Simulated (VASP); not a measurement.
# Nb2PdSe4 (Pmma) in VASP: single point with PBE

Aim: the single point of Nb2PdSe4 with PBE.

Program: VASP 6.6.1. These are calculated values, not measurements. Logs are shortened: lines on timing, memory, paths and dates and some standing lists are left out, and cuts for length are marked.

### Step 1. The cell of the first run

The structure is orthorhombic, space group Pmma (No. 51). The conventional cell has a = 13.133 Å, b = 3.524 Å, c = 6.124 Å, α = 90.00°, β = 90.00°, γ = 90.00°. Within 3.8 Å of Nb (site symmetry mm2) lie 6 Se at 2.63 to 2.64 Å and 2 Pd at 3.29 Å and 6 Nb at 3.36 to 3.71 Å. Within 3.8 Å of Nb (site symmetry mm2) lie 6 Se at 2.61 to 2.64 Å and 6 Nb at 3.36 to 3.71 Å. Pd (site symmetry 2/m) has 6 Se at 2.64 to 2.65 Å and 2 Nb at 3.29 Å and 2 Pd at 3.52 Å within 3.6 Å. Se (site symmetry m) has 3 Nb at 2.61 to 2.63 Å and 1 Pd at 2.64 Å and 8 Se at 3.44 to 3.64 Å within 3.7 Å. Se (site symmetry m) has 3 Nb at 2.64 Å and 2 Pd at 2.65 Å and 7 Se at 3.17 to 3.61 Å within 3.7 Å.

### Step 2. Single point, PBE

File INCAR:

```
SYSTEM = Nb2PdSe4
PREC = Accurate ; ENCUT = 520
EDIFF = 1E-6 ; ISMEAR = 0
SIGMA = 0.1 ; LREAL = .False.
LASPH = .True. ; NELM = 80
ALGO = Normal ; ISIF = 2
LWAVE = .False. ; LCHARG = .False.
GGA = PE ; NBANDS = 73
KPAR = 4
```

File KPOINTS:

```
regular mesh
0
Gamma
  4 10 6
  0 0 0
```

File POSCAR:

```
Nb2PdSe4
1.0
   13.1326033829      0.0000000000      0.0000000000
    0.0000000000      3.5235636779      0.0000000000
    0.0000000000      0.0000000000      6.1236025450
Nb Pd Se
4 2 8
Direct
    0.2500000000      0.0000000000      0.0230699994
    0.2500000000      0.5000000000      0.4902999658
    0.7500000000      0.0000000000      0.9769300006
    0.7500000000      0.5000000000      0.5097000342
    0.5000000000      0.0000000000      0.0000000000
    0.0000000000      0.0000000000      0.0000000000
    0.1191782046      0.0000000000      0.3479399293
    0.3808217954      0.0000000000      0.3479399293
    0.3708418497      0.5000000000      0.8344259211
    0.1291581503      0.5000000000      0.8344259211
    0.6191782046      0.0000000000      0.6520600707
    0.8808217954      0.0000000000      0.6520600707
    0.6291581503      0.5000000000      0.1655740789
    0.8708418497      0.5000000000      0.1655740789
```

Potentials or basis: VASP PAW PBE potentials, release 64 (Nb_sv, Pd, Se).

On the command line:

```
$ cat potpaw_PBE.64/Nb_sv/POTCAR potpaw_PBE.64/Pd/POTCAR potpaw_PBE.64/Se/POTCAR > POTCAR
$ mpirun -np 4 vasp_std > vasp.out
```

OUTCAR:

```text
SYSTEM = Nb2PdSe4
   PREC = Accurate
   ENCUT = 520
   EDIFF = 1E-6
   ISMEAR = 0
   LREAL = .False.
   LASPH = .True.
   NELM = 80
   ISIF = 2
   GGA = PE

 ion  position               nearest neighbor table
   1  0.250  0.000  0.023-   7 2.63   8 2.63   9 2.64  10 2.64   9 2.64  10 2.64
   2  0.250  0.500  0.490-   7 2.61   8 2.61   7 2.61   8 2.61   9 2.64  10 2.64
   3  0.750  0.000  0.977-  11 2.63  12 2.63  13 2.64  14 2.64  13 2.64  14 2.64
   4  0.750  0.500  0.510-  11 2.61  12 2.61  11 2.61  12 2.61  13 2.64  14 2.64
   5  0.500  0.000  0.000-   8 2.64  11 2.64   9 2.65  13 2.65   9 2.65  13 2.65
   6  0.000  0.000  0.000-   7 2.64  12 2.64  10 2.65  14 2.65  10 2.65  14 2.65
   7  0.119  0.000  0.348-   2 2.61   2 2.61   1 2.63   6 2.64
   8  0.381  0.000  0.348-   2 2.61   2 2.61   1 2.63   5 2.64
   9  0.371  0.500  0.834-   1 2.64   1 2.64   2 2.64   5 2.65   5 2.65
  10  0.129  0.500  0.834-   1 2.64   1 2.64   2 2.64   6 2.65   6 2.65
  11  0.619  0.000  0.652-   4 2.61   4 2.61   3 2.63   5 2.64
  12  0.881  0.000  0.652-   4 2.61   4 2.61   3 2.63   6 2.64
  13  0.629  0.500  0.166-   3 2.64   3 2.64   4 2.64   5 2.65   5 2.65
  14  0.871  0.500  0.166-   3 2.64   3 2.64   4 2.64   6 2.65   6 2.65

  LATTYP: Found a simple orthorhombic cell.
 ALAT       =     3.5235636779
 B/A-ratio  =     1.7379003488
 C/A-ratio  =     3.7270799064

  Lattice vectors:

 A1 = (   0.0000000000,   3.5235636779,   0.0000000000)
 A2 = (   0.0000000000,   0.0000000000,   6.1236025450)
 A3 = (  13.1326033829,   0.0000000000,   0.0000000000)

Analysis of symmetry for initial positions (statically):
=====================================================================
 Subroutine PRICEL returns:
 Original cell was already a primitive cell.

 Routine SETGRP: Setting up the symmetry group for a
 simple orthorhombic supercell.

 Subroutine GETGRP returns: Found  8 space group operations
 (whereof  4 operations were pure point group operations)
 out of a pool of  8 trial point group operations.

The static configuration has the point symmetry C_2h.
 The point group associated with its full space group is D_2h.

Analysis of symmetry for dynamics (positions and initial velocities):
=====================================================================
 Subroutine PRICEL returns:
 Original cell was already a primitive cell.

 Routine SETGRP: Setting up the symmetry group for a
 simple orthorhombic supercell.

 Subroutine GETGRP returns: Found  8 space group operations
 (whereof  4 operations were pure point group operations)
 out of a pool of  8 trial point group operations.

The dynamic configuration has the point symmetry C_2h.
 The point group associated with its full space group is D_2h.

 Subroutine INISYM returns: Found  8 space group operations
 (whereof  4 operations are pure point group operations),
 and found     1 'primitive' translations

----------------------------------------------------------------------------------------

                                     Primitive cell

  volume of cell :     283.3609

  direct lattice vectors                    reciprocal lattice vectors
    13.132603383  0.000000000  0.000000000     0.076146364  0.000000000  0.000000000
     0.000000000  3.523563678  0.000000000     0.000000000  0.283803584  0.000000000
     0.000000000  0.000000000  6.123602545     0.000000000  0.000000000  0.163302565

  length of vectors
    13.132603383  3.523563678  6.123602545     0.076146364  0.283803584  0.163302565

  position of ions in fractional coordinates (direct lattice)
     0.250000000  0.000000000  0.023069999
     0.250000000  0.500000000  0.490299966
     0.750000000  0.000000000  0.976930001
     0.750000000  0.500000000  0.509700034
     0.500000000  0.000000000  0.000000000
     0.000000000  0.000000000  0.000000000
     0.119178205  0.000000000  0.347939929
     0.380821795  0.000000000  0.347939929
     0.370841850  0.500000000  0.834425921
     0.129158150  0.500000000  0.834425921
     0.619178205  0.000000000  0.652060071
     0.880821795  0.000000000  0.652060071
     0.629158150  0.500000000  0.165574079
     0.870841850  0.500000000  0.165574079

  ion indices of the primitive-cell ions
[... 27 lines left out ...]
     0.019036591  0.000000000  0.000000000     0.250000000  0.000000000  0.000000000
     0.000000000  0.028380358  0.000000000     0.000000000  0.100000000  0.000000000
     0.000000000  0.000000000  0.027217094     0.000000000  0.000000000  0.166666667

  Length of vectors
     0.019036591  0.028380358  0.027217094

  Shift w.r.t. Gamma in fractional coordinates (k-lattice)
     0.000000000  0.000000000  0.000000000

 Subroutine IBZKPT returns following result:
 ===========================================

 Found     72 irreducible k-points:

 Following reciprocal coordinates:
            Coordinates               Weight
  0.000000  0.000000  0.000000      1.000000
  0.250000  0.000000  0.000000      2.000000
  0.500000  0.000000  0.000000      1.000000
  0.000000  0.100000  0.000000      2.000000
  0.250000  0.100000  0.000000      4.000000
  0.500000  0.100000  0.000000      2.000000
[... 16 lines left out ...]
  0.250000  0.100000  0.166667      8.000000
  0.500000  0.100000  0.166667      4.000000
 [... further k-points ...]
   k-points           NKPTS =     72   k-points in BZ     NKDIM =     72   number of bands    NBANDS=     73
   number of dos      NEDOS =    301   number of ions     NIONS =     14
   total plane-waves  NPLWV = 131712
   dimension x,y,z NGX =    98 NGY =   28 NGZ =   48
   dimension x,y,z NGXF=   196 NGYF=   56 NGZF=   96
   ions per type =               4   2   8
   NGX,Y,Z   is equivalent  to a cutoff of  12.41, 13.21, 13.03 a.u.
   NGXF,Y,Z  is equivalent  to a cutoff of  24.81, 26.42, 26.06 a.u.
 SYSTEM =  Nb2PdSe4
   PREC   = accura    normal or accurate (medium, high low for compatibility)
   ISTART =      0    job   : 0-new  1-cont  2-samecut
   ICHARG =      2    charge: 1-file 2-atom 10-const
   ISPIN  =      1    spin polarized calculation?
   LNONCOLLINEAR =      F non collinear calculations
   LSORBIT =      F    spin-orbit coupling
   LASPH  =      T    aspherical Exc in radial PAW
   ENCUT  =  520.0 eV  38.22 Ry    6.18 a.u.  24.42  6.55 11.39*2*pi/ulx,y,z
   NELM   =     80;   NELMIN=  2; NELMDL= -5     # of ELM steps
   EDIFF  = 0.1E-05   stopping-criterion for ELM
   LREAL  =      F    real-space projection
   EDIFFG = 0.1E-04   stopping-criterion for IOM
   NSW    =      0    number of steps for IOM
   IBRION =     -1    ionic relax: 0-MD 1-quasi-New 2-CG
   NFREE  =      0    steps in history (QN), initial steepest desc. (CG)
   ISIF   =      2    stress and relaxation
   ISYM   =      2    0-nonsym 1-usesym 2-fastsym
   POTIM  = 0.5000    time-step for ionic-motion
   TEBEG  =    0.0;   TEEND  =   0.0 temperature during run
   PSTRESS=    0.0 pullay stress
   NELECT =     120.0000    total number of electrons
   NUPDOWN=      -1.0000    fix difference up-down
   EMIN   =  10.00;   EMAX   =-10.00  energy-range for DOS
   EFERMI =   0.00;   METHOD = LEGACY
   ISMEAR =     0;   SIGMA  =   0.10  broadening in eV -4-tet -1-fermi 0-gaus
   EFERMI_NEDOS =   21; number of points for ismear=-14 and -15
   IALGO  =     38    algorithm
   IMIX   =      4    mixing-type and parameters
     AMIX     =   0.40;   BMIX     =  1.00
     AMIX_MAG =   1.60;   BMIX_MAG =  1.00
  volume/ion in A,a.u.               =      20.24       136.59
  Fermi-wavevector in a.u.,A,eV,Ry     =   1.229387  2.323204 20.563740  1.511392
  Thomas-Fermi vector in A             =   2.364276
   LORBIT       =      0    0 simple, 1 ext, 2 COOP (PROOUT), +10 PAW based schemes
   GGA     = PE    functional components
   LHFCALC =     F    Hartree Fock is set to
   AEXX    =    0.0000 exact exchange contribution
   IVDW    =     0    specifies the selected vdW correction
   LEPSILON=     F    determine dielectric tensor
   LRPA    =     F    only Hartree local field effects (RPA)
 non-spin polarized calculation
 Gauss-broadening in eV      SIGMA  =   0.10
  energy-cutoff  :      520.00
  volume of cell :      283.36
 maximum number of plane-waves:      7663
 NGX is ok and might be reduce to    98
   NGX = 49   NGY = 13   NGZ = 23

 number of electron     119.9999988 magnetization

 Free energy of the ion-electron system (eV)
  ---------------------------------------------------
  ext. energy  EPLUGINS =         0.00000000
  ---------------------------------------------------
  free energy    TOTEN  =       -89.65272357 eV

  energy without entropy =      -89.61735910  energy(sigma->0) =      -89.63504134

 E-fermi :   7.0735     XC(G=0): -10.7880

 val. band max:        7.0707929429   @ k =   0.5000   0.1000   0.0000
 cond. band min:       7.0762303278   @ k =   0.0000   0.4000   0.5000
 fundamental gap:      0.0054373849
 Fermi energy:         7.0734960928

 k-point     1 :       0.0000    0.0000    0.0000
  band No.  band energies     occupation
      1     -48.4242      2.00000
      2     -48.4242      2.00000
      3     -48.3919      2.00000
      4     -48.3919      2.00000
      5     -24.6095      2.00000
      6     -24.6095      2.00000
[... 1789 lines left out ...]
     71       9.3963      0.00000
     72       9.4025      0.00000

 [... further k-points ...]

 [bands above 72 left out]

------------------------ aborting loop because EDIFF is reached ----------------------------------------

  FORCE on cell =-STRESS in cart. coord.  units (eV):
  Direction    XX          YY          ZZ          XY          YZ          ZX
  --------------------------------------------------------------------------------------
  -------------------------------------------------------------------------------------
  Total       -0.0538277     -0.0679523     -0.0029411      0.0000000      0.0000000      0.0000000
  in kB       -0.3043520     -0.3842154     -0.0166295      0.0000000      0.0000000      0.0000000
  external PRESSURE =      -0.2350656 kB  Pullay stress =       0.0000000 kB

 VOLUME and BASIS-vectors are now :
 -----------------------------------------------------------------------------
  energy-cutoff  :      520.00
  volume of cell :      283.36
      direct lattice vectors                 reciprocal lattice vectors
    13.132603383  0.000000000  0.000000000     0.076146364  0.000000000  0.000000000
     0.000000000  3.523563678  0.000000000     0.000000000  0.283803584  0.000000000
     0.000000000  0.000000000  6.123602545     0.000000000  0.000000000  0.163302565

 POSITION                                       TOTAL-FORCE (eV/Angst)
 -----------------------------------------------------------------------------------
      3.28315      0.00000      0.14127         0.000000      0.000000      0.004398
      3.28315      1.76178      3.00240         0.000000      0.000000     -0.005433
      9.84945      0.00000      5.98233         0.000000      0.000000     -0.004398
      9.84945      1.76178      3.12120         0.000000     -0.000000      0.005433
      6.56630      0.00000      0.00000         0.000000      0.000000      0.000000
      0.00000      0.00000      0.00000         0.000000      0.000000      0.000000
      1.56512      0.00000      2.13065         0.003385      0.000000      0.001060
      5.00118      0.00000      2.13065        -0.003385      0.000000      0.001060
      4.87012      1.76178      5.10969        -0.004973      0.000000     -0.002016
      1.69618      1.76178      5.10969         0.004973      0.000000     -0.002016
      8.13142      0.00000      3.99296         0.003385      0.000000     -0.001060
     11.56748      0.00000      3.99296        -0.003385      0.000000     -0.001060
      8.26248      1.76178      1.01391         0.004973      0.000000      0.002016
     11.43642      1.76178      1.01391        -0.004973      0.000000      0.002016
 -----------------------------------------------------------------------------------
    total drift:                                0.000000      0.000000      0.000000

  FREE ENERGIE OF THE ION-ELECTRON SYSTEM (eV)
  ---------------------------------------------------
  free  energy   TOTEN  =       -89.6527235660 eV

  energy  without entropy=      -89.6173591045  energy(sigma->0) =      -89.63504134
```

Run time: 8.3 min. Hardware: 4 MPI ranks of Intel Xeon Platinum 8375C at 2.90GHz (Ice Lake), shared host; peak memory 1.2 GiB.

Results:

```
Free energy            : -89.6527 eV
Pressure               : 0.0 GPa
Largest force          : 0.005 eV/Å
Band gap on the k mesh : zero (bands 60 and 61 overlap by 0.44 eV)
```

Forces on the atoms (eV/Å):
```
Nb   0.000  0.000  0.004
Nb   0.000  0.000 -0.005
Nb   0.000  0.000 -0.004
Nb   0.000  0.000  0.005
Pd   0.000  0.000  0.000
Pd   0.000  0.000  0.000
Se   0.003  0.000  0.001
Se  -0.003  0.000  0.001
Se  -0.005  0.000 -0.002
Se   0.005  0.000 -0.002
Se   0.003  0.000 -0.001
Se  -0.003  0.000 -0.001
Se   0.005  0.000  0.002
Se  -0.005  0.000  0.002
```
